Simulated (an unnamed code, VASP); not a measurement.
WF3: VASP beside the unnamed code

```
CELL_PARAMETERS angstrom
3.85523 0.00000 0.00000
0.00000 3.85523 0.00000
0.00000 0.00000 3.85523
ATOMIC_POSITIONS crystal
W 0.50000 0.50000 0.50000
F 0.50000 0.00000 0.00000
F 0.00000 0.50000 0.00000
F 0.00000 0.00000 0.50000
```

Alike in both runs: task single point; functional PBE; k mesh 4 × 4 × 4; occupations gaussian, width 0.1 eV; collinear spin.

|  | VASP | unnamed code |
| --- | --- | --- |
| version | VASP 6.6.1 | unnamed code |
| potentials or method | VASP PAW PBE potentials, release 64 (W_sv, F) | scalar-relativistic, plane waves, PAW |
| plane-wave cutoff (eV) | 520 | 420 |
| valence electrons in the cell | 35 | 35 |

```tsv
	VASP	unnamed code	unnamed code less VASP
gap on the k mesh at the Fermi level (eV)	none	none	-
pressure (GPa)	-24.4	-24.2	+0.24
net moment per atom (μB)	0.75	0.75	0.000
size of the moment on the site where the two differ most (μB)	2.59	2.39	-0.203
```

Site moments also hang on the region over which each program counts them. A gap of «none» marks a metal or a gap that the smearing closes. With one functional, cell and mesh, what is left measures potentials, basis and numerics. The unnamed code's warnings: no starting moments.

The k mesh is coarse, so the values compare programs but aren't converged. Spin-orbit coupling is off throughout.

Time and hardware:

- unnamed code: 12 s of wall time on 1 thread of an Intel Xeon at 2.5 GHz (Skylake/Cascade Lake), started by `dft run input.yaml --threads 1 --pin off --max-ram 2560MiB --backend cpu --events-out ev --progress --plain --runs-dir out`.

Each run was timed once on a shared host, so it is rough. A run may also have computed things that aren't shown. The unnamed code was a development build. These times show the scale of the cost.
